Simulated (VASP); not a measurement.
# PtSe2 in VASP: a series of runs

The runs below take PtSe2 through single point, with PBE+D3(BJ), r2SCAN.

All numbers are computed with VASP 6.6.1; they aren't measurements. Logs are shortened: lines on timing, memory, paths and dates and some standing lists are left out, and cuts for length are marked.

## Step 1: The cell of the first run

The cell holds a slab with vacuum, 12 atoms: a = 3.771 Å, b = 3.771 Å, c = 60.061 Å, α = 90.00°, β = 90.00°, γ = 120.00°.

## Step 2: Single point, PBE+D3(BJ) (a layer taken out of the bulk)

Input file INCAR:

```
ALGO = Normal
DIPOL = 0.5 0.5 0.500
EDIFF = 1E-7
ENCUT = 520
GGA = PE
IDIPOL = 3
ISIF = 2
ISMEAR = 0
IVDW = 12
LASPH = T
LCHARG = F
LDIPOL = T
LREAL = F
LWAVE = F
NBANDS = 56
NELM = 60
PREC = Accurate
SIGMA = 0.1
```

Input file KPOINTS:

```
k-points
0
Gamma
  12 12 1
```

Input file POSCAR:

```
PtSe2
1.0
    3.7714571387      0.0000000000      0.0000000000
   -1.8857285693      3.2661776914      0.0000000000
    0.0000000000      0.0000000000     60.0613416738
Se Pt
8 4
Direct
    0.6666666667      0.3333333333      0.3582226907
    0.3333333333      0.6666666667      0.4008582727
    0.6666666667      0.3333333333      0.4385290362
    0.3333333333      0.6666666667      0.4811646183
    0.6666666667      0.3333333333      0.5188353817
    0.3333333333      0.6666666667      0.5614709638
    0.6666666667      0.3333333333      0.5991417273
    0.3333333333      0.6666666667      0.6417773093
    0.0000000000      0.0000000000      0.3795404817
    0.0000000000      0.0000000000      0.4598468272
    0.0000000000      0.0000000000      0.5401531728
    0.0000000000      0.0000000000      0.6204595183
```

Potentials or basis: VASP PAW PBE potentials, release 64 (Se, Pt).

Started as:

```sh
$ cat potpaw_PBE.64/Se/POTCAR potpaw_PBE.64/Pt/POTCAR > POTCAR
$ mpirun -np 1 vasp_std > vasp.out
```

OUTCAR:

```text
EDIFF = 1E-7
   ENCUT = 520
   GGA = PE
   ISIF = 2
   ISMEAR = 0
   IVDW = 12
   LASPH = T
   LREAL = F
   NELM = 60
   PREC = Accurate
 IVDW          = 12

 ion  position               nearest neighbor table
   1  0.667  0.333  0.358-   9 2.53   9 2.53   9 2.53
   2  0.333  0.667  0.401-   9 2.53   9 2.53   9 2.53
   3  0.667  0.333  0.439-  10 2.53  10 2.53  10 2.53
   4  0.333  0.667  0.481-  10 2.53  10 2.53  10 2.53
   5  0.667  0.333  0.519-  11 2.53  11 2.53  11 2.53
   6  0.333  0.667  0.561-  11 2.53  11 2.53  11 2.53
   7  0.667  0.333  0.599-  12 2.53  12 2.53  12 2.53
   8  0.333  0.667  0.642-  12 2.53  12 2.53  12 2.53
   9  0.000  0.000  0.380-   1 2.53   2 2.53   1 2.53   2 2.53   1 2.53   2 2.53
  10  0.000  0.000  0.460-   3 2.53   3 2.53   3 2.53   4 2.53   4 2.53   4 2.53
  11  0.000  0.000  0.540-   6 2.53   6 2.53   6 2.53   5 2.53   5 2.53   5 2.53
  12  0.000  0.000  0.620-   8 2.53   7 2.53   8 2.53   7 2.53   8 2.53   7 2.53

  LATTYP: Found a hexagonal cell.
 ALAT       =     3.7714571387
 C/A-ratio  =    15.9252351187

  Lattice vectors:

 A1 = (   3.7714571387,   0.0000000000,   0.0000000000)
 A2 = (  -1.8857285693,   3.2661776914,   0.0000000000)
 A3 = (   0.0000000000,   0.0000000000,  60.0613416738)

Analysis of symmetry for initial positions (statically):
=====================================================================
 Subroutine PRICEL returns:
 Original cell was already a primitive cell.

 Routine SETGRP: Setting up the symmetry group for a
 hexagonal supercell.

 Subroutine GETGRP returns: Found 12 space group operations
 (whereof 12 operations were pure point group operations)
 out of a pool of 24 trial point group operations.

The static configuration has the point symmetry D_3d.

Analysis of symmetry for dynamics (positions and initial velocities):
=====================================================================
 Subroutine PRICEL returns:
 Original cell was already a primitive cell.

 Routine SETGRP: Setting up the symmetry group for a
 hexagonal supercell.

 Subroutine GETGRP returns: Found 12 space group operations
 (whereof 12 operations were pure point group operations)
 out of a pool of 24 trial point group operations.

The dynamic configuration has the point symmetry D_3d.

 Subroutine INISYM returns: Found 12 space group operations
 (whereof 12 operations are pure point group operations),
 and found     1 'primitive' translations

[... 129 lines left out ...]
  volume/ion in A,a.u.               =      61.65       416.06
  Fermi-wavevector in a.u.,A,eV,Ry     =   0.805108  1.521434  8.819291  0.648200
  Thomas-Fermi vector in A             =   1.913291
   LORBIT       =      0    0 simple, 1 ext, 2 COOP (PROOUT), +10 PAW based schemes
   GGA     = PE    functional components
   LHFCALC =     F    Hartree Fock is set to
   AEXX    =    0.0000 exact exchange contribution
   IVDW    =    12    specifies the selected vdW correction
   LEPSILON=     F    determine dielectric tensor
   LRPA    =     F    only Hartree local field effects (RPA)
 non-spin polarized calculation
 Gauss-broadening in eV      SIGMA  =   0.10
  energy-cutoff  :      520.00
  volume of cell :      739.85
 maximum number of plane-waves:     20001
 NGX is ok and might be reduce to    28

 dipolmoment           0.000000      0.000000      0.000000 electrons x Angstroem

 number of electron      87.9999987 magnetization

 dipolmoment           0.000000      0.000000     -0.000000 electrons x Angstroem

 Free energy of the ion-electron system (eV)
  ---------------------------------------------------
  ext. energy  EPLUGINS =         0.00000000
  ---------------------------------------------------
  free energy    TOTEN  =       -56.87274377 eV

  energy without entropy =      -56.85901574  energy(sigma->0) =      -56.86587976

 E-fermi :  -1.0461     XC(G=0):  -3.7180

 val. band max:       -1.1343981613   @ k =   0.1667   0.0000   0.0000
 cond. band min:      -0.9848846208   @ k =   0.2500   0.0833   0.0000
 fundamental gap:      0.1495135405
 Fermi energy:        -1.0460548398

 k-point     1 :       0.0000    0.0000    0.0000
  band No.  band energies     occupation
      1     -16.7049      2.00000
      2     -16.4839      2.00000
      3     -16.1654      2.00000
      4     -15.8884      2.00000
      5     -15.0099      2.00000
      6     -14.5147      2.00000
[... 1110 lines left out ...]
     55       4.4989      0.00000
     56       5.1828      0.00000

------------------------ aborting loop because EDIFF is reached ----------------------------------------

 vacuum level on the upper side and lower side of the slab       (xc-potential included)        -0.068        -0.068

 Edisp (eV)   -5.23552

 E8    (eV) :    -2.2899

  FORCE on cell =-STRESS in cart. coord.  units (eV):
  Direction    XX          YY          ZZ          XY          YZ          ZX
  --------------------------------------------------------------------------------------
  -------------------------------------------------------------------------------------
  Total      -1.03214    -1.03214     0.34833    -0.00000     0.00000     0.00000
  in kB      -2.23514    -2.23514     0.75431    -0.00000     0.00000     0.00000
  external pressure =       -1.24 kB  Pullay stress =        0.00 kB

 VOLUME and BASIS-vectors are now :
 -----------------------------------------------------------------------------
  energy-cutoff  :      520.00
  volume of cell :      739.85
      direct lattice vectors                 reciprocal lattice vectors
     3.771457139  0.000000000  0.000000000     0.265149507  0.153084139  0.000000000
    -1.885728569  3.266177691  0.000000000     0.000000000  0.306168278  0.000000000
     0.000000000  0.000000000 60.061341674     0.000000000  0.000000000  0.016649645

 POSITION                                       TOTAL-FORCE (eV/Angst)
 -----------------------------------------------------------------------------------
      1.88573      1.08873     21.51534         0.000000     -0.000000     -0.173146
     -0.00000      2.17745     24.07609         0.000000     -0.000000     -0.094253
      1.88573      1.08873     26.33864         0.000000     -0.000000      0.028172
     -0.00000      2.17745     28.89939         0.000000     -0.000000     -0.002629
      1.88573      1.08873     31.16195        -0.000000      0.000000      0.002629
     -0.00000      2.17745     33.72270         0.000000      0.000000     -0.028172
      1.88573      1.08873     35.98526        -0.000000      0.000000      0.094253
     -0.00000      2.17745     38.54601         0.000000      0.000000      0.173146
      0.00000      0.00000     22.79571        -0.000000      0.000000      0.239683
      0.00000      0.00000     27.61902        -0.000000      0.000000     -0.000853
      0.00000      0.00000     32.44232        -0.000000      0.000000      0.000853
      0.00000      0.00000     37.26563        -0.000000     -0.000000     -0.239683
 -----------------------------------------------------------------------------------
    total drift:                               -0.000000     -0.000000     -0.000000

  FREE ENERGIE OF THE ION-ELECTRON SYSTEM (eV)
  ---------------------------------------------------
  free  energy   TOTEN  =       -62.1082670118 eV

  energy  without entropy=      -62.0945389816  energy(sigma->0) =      -62.10140300

 vacuum level on the upper side and lower side of the slab         3.627         3.627
```

OSZICAR:

```text
N       E                     dE             d eps       ncg     rms          rms(c)
DAV:   1     0.706924309730E+03    0.70692E+03   -0.31967E+04  2160   0.122E+03
DAV:   2     0.289285973361E+02   -0.67800E+03   -0.64490E+03  2992   0.230E+02
DAV:   3    -0.570776323170E+02   -0.86006E+02   -0.84132E+02  2560   0.874E+01
[... 28 lines left out ...]
DAV:  32    -0.568727431050E+02   -0.10811E-06   -0.23699E-07  1624   0.187E-03    0.383E-03
DAV:  33    -0.568727432509E+02   -0.14588E-06   -0.49125E-08  1480   0.821E-04    0.272E-03
DAV:  34    -0.568727434606E+02   -0.20972E-06   -0.24542E-08  1464   0.632E-04    0.200E-03
DAV:  35    -0.568727436828E+02   -0.22222E-06   -0.29155E-08  1480   0.564E-04    0.113E-03
DAV:  36    -0.568727437749E+02   -0.92123E-07   -0.60021E-09  1464   0.350E-04
   1 F= -.62108267E+02 E0= -.62101403E+02  d E =-.137280E-01
```

It took 40 min on 1 thread of Intel Xeon Platinum 8488C (Sapphire Rapids), shared host; peak memory 1.1 GiB.

What came out:

- Free energy: -62.1083 eV
- Largest force: 0.240 eV/Å
- Band gap on the k mesh: zero (bands 44 and 45 overlap by 0.27 eV)
- Dispersion energy per atom: -0.436 eV

Forces in eV/Å, atoms in the order of the input:
```
Se   0.000  0.000 -0.173
Se   0.000  0.000 -0.094
Se   0.000  0.000  0.028
Se   0.000  0.000 -0.003
Se   0.000  0.000  0.003
Se   0.000  0.000 -0.028
Se   0.000  0.000  0.094
Se   0.000  0.000  0.173
Pt   0.000  0.000  0.240
Pt   0.000  0.000 -0.001
Pt   0.000  0.000  0.001
Pt   0.000  0.000 -0.240
```

Caveat: the cell differs from its parent crystal (a layer taken out of the bulk); spin-orbit coupling is left out, which moves the levels of the heavy elements.

## Step 3: Single point, r2SCAN

Input file POSCAR:

```
PtSe2
1.0
    3.7469111531      0.0000000000      0.0000000000
   -1.8734555765      3.2449202443      0.0000000000
    0.0000000000      0.0000000000     50.4147279314
Se Pt
6 3
Direct
    0.6666666667      0.3333333333      0.3767349710
    0.3333333333      0.6666666667      0.4282551847
    0.6666666667      0.3333333333      0.4743521937
    0.3333333333      0.6666666667      0.5256478063
    0.6666666667      0.3333333333      0.5717448153
    0.3333333333      0.6666666667      0.6232650290
    0.0000000000      0.0000000000      0.4028272061
    0.0000000000      0.0000000000      0.5000000000
    0.0000000000      0.0000000000      0.5971727939
```

Input file INCAR.step1:

```
ALGO = Normal
DIPOL = 0.5 0.5 0.500
EDIFF = 1E-4
ENCUT = 520
GGA = PE
IDIPOL = 3
ISMEAR = 0
LASPH = T
LCHARG = F
LDIPOL = T
LREAL = F
LWAVE = T
NBANDS = 43
NELM = 100
PREC = Accurate
SIGMA = 0.1
```

Input file INCAR.step2:

```
ALGO = Normal
DIPOL = 0.5 0.5 0.500
EDIFF = 1E-6
ENCUT = 520
IDIPOL = 3
ISIF = 2
ISMEAR = 0
ISTART = 1
LASPH = T
LCHARG = F
LDIPOL = T
LMIXTAU = T
LREAL = F
LWAVE = F
METAGGA = R2SCAN
NBANDS = 43
NELM = 100
PREC = Accurate
SIGMA = 0.1
```

KPOINTS is that of step 2.

Potentials or basis: VASP PAW PBE potentials, release 64 (Se, Pt).

Started as:

```sh
$ cat potpaw_PBE.64/Se/POTCAR potpaw_PBE.64/Pt/POTCAR > POTCAR
$ cp INCAR.step1 INCAR
$ mpirun -np 1 vasp_std > vasp.out
$ cp INCAR.step2 INCAR
$ mpirun -np 1 vasp_std > vasp.out
```

OUTCAR:

```text
EDIFF = 1E-6
   ENCUT = 520
   ISIF = 2
   ISMEAR = 0
   ISTART = 1
   LASPH = T
   LREAL = F
   METAGGA = R2SCAN
   NELM = 100
   PREC = Accurate

 ion  position               nearest neighbor table
   1  0.667  0.333  0.377-   7 2.53   7 2.53   7 2.53
   2  0.333  0.667  0.428-   7 2.51   7 2.51   7 2.51
   3  0.667  0.333  0.474-   8 2.52   8 2.52   8 2.52
   4  0.333  0.667  0.526-   8 2.52   8 2.52   8 2.52
   5  0.667  0.333  0.572-   9 2.51   9 2.51   9 2.51
   6  0.333  0.667  0.623-   9 2.53   9 2.53   9 2.53
   7  0.000  0.000  0.403-   2 2.51   2 2.51   2 2.51   1 2.53   1 2.53   1 2.53
   8  0.000  0.000  0.500-   3 2.52   4 2.52   4 2.52   3 2.52   3 2.52   4 2.52
   9  0.000  0.000  0.597-   5 2.51   5 2.51   5 2.51   6 2.53   6 2.53   6 2.53

  LATTYP: Found a hexagonal cell.
 ALAT       =     3.7469111531
 C/A-ratio  =    13.4550102395

  Lattice vectors:

 A1 = (   3.7469111531,   0.0000000000,   0.0000000000)
[... 197 lines left out ...]
      1     -17.7856      2.00000
      2     -17.4253      2.00000
      3     -17.0700      2.00000
      4     -15.9560      2.00000
      5     -15.3643      2.00000
      6     -14.9456      2.00000
[... 863 lines left out ...]
     42       4.8462      0.00000
     43       6.2274      0.00000

------------------------ aborting loop because EDIFF is reached ----------------------------------------

 vacuum level on the upper side and lower side of the slab       (xc-potential included)        -0.005        -0.005

  FORCE on cell =-STRESS in cart. coord.  units (eV):
  Direction    XX          YY          ZZ          XY          YZ          ZX
  --------------------------------------------------------------------------------------
  -------------------------------------------------------------------------------------
  Total        0.4342089      0.4342089      1.7303619      0.0000000      0.0000000      0.0000000
  in kB        1.1349440      1.1349440      4.5228550      0.0000000      0.0000000      0.0000000
  external PRESSURE =       2.2642477 kB  Pullay stress =       0.0000000 kB

 VOLUME and BASIS-vectors are now :
 -----------------------------------------------------------------------------
  energy-cutoff  :      520.00
  volume of cell :      612.96
      direct lattice vectors                 reciprocal lattice vectors
     3.746911153  0.000000000  0.000000000     0.266886499  0.154086992  0.000000000
    -1.873455577  3.244920244  0.000000000     0.000000000  0.308173984  0.000000000
     0.000000000  0.000000000 50.414727931     0.000000000  0.000000000  0.019835474

 POSITION                                       TOTAL-FORCE (eV/Angst)
 -----------------------------------------------------------------------------------
      1.87346      1.08164     18.99299         0.000000     -0.000000      0.051408
     -0.00000      2.16328     21.59037        -0.000000      0.000000     -0.281112
      1.87346      1.08164     23.91434         0.000000     -0.000000      0.233816
     -0.00000      2.16328     26.50039        -0.000000      0.000000     -0.233816
      1.87346      1.08164     28.82436         0.000000     -0.000000      0.281112
     -0.00000      2.16328     31.42174         0.000000      0.000000     -0.051408
      0.00000      0.00000     20.30842        -0.000000      0.000000     -0.100223
      0.00000      0.00000     25.20736        -0.000000      0.000000     -0.000000
      0.00000      0.00000     30.10630        -0.000000     -0.000000      0.100223
 -----------------------------------------------------------------------------------
    total drift:                               -0.000000     -0.000000     -0.000000

  FREE ENERGIE OF THE ION-ELECTRON SYSTEM (eV)
  ---------------------------------------------------
  free  energy   TOTEN  =      -244.2449558337 eV

  energy  without entropy=     -244.2402131947  energy(sigma->0) =     -244.24258451

 vacuum level on the upper side and lower side of the slab         3.328         3.328
```

OUTCAR.step1:

```text
EDIFF = 1E-4
   ENCUT = 520
   GGA = PE
   ISMEAR = 0
   LASPH = T
   LREAL = F
   NELM = 100
[... 1119 lines left out ...]
      0.00000      0.00000     25.20736        -0.000000     -0.000000      0.000000
      0.00000      0.00000     30.10630        -0.000000      0.000000      0.115542
 -----------------------------------------------------------------------------------
    total drift:                                0.000000     -0.000000      0.000000

  FREE ENERGIE OF THE ION-ELECTRON SYSTEM (eV)
  ---------------------------------------------------
  free  energy   TOTEN  =       -42.6872450499 eV

  energy  without entropy=      -42.6780973712  energy(sigma->0) =      -42.68267121

 vacuum level on the upper side and lower side of the slab         3.336         3.336
```

Wall time 34 min (1 thread of Intel Xeon 6975P-C (Granite Rapids), shared host); peak memory 0.93 GiB.

What came out:

| Item | Value |
| --- | --- |
| Free energy | -244.2450 eV |
| Largest force | 0.281 eV/Å |
| Band gap on the k mesh | 0.09 eV (least direct gap 0.80 eV) |

Forces on the atoms (eV/Å):
```
Se   0.000  0.000  0.051
Se   0.000  0.000 -0.281
Se   0.000  0.000  0.234
Se   0.000  0.000 -0.234
Se   0.000  0.000  0.281
Se   0.000  0.000 -0.051
Pt   0.000  0.000 -0.100
Pt   0.000  0.000  0.000
Pt   0.000  0.000  0.100
```

Caveat: the PAW data sets were made with another functional, which shifts forces and pressure a little; spin-orbit coupling is left out, which moves the levels of the heavy elements.

[end of part 1 of 2]

The gap in the log of VASP goes by the Fermi energy; the results here count the filled bands.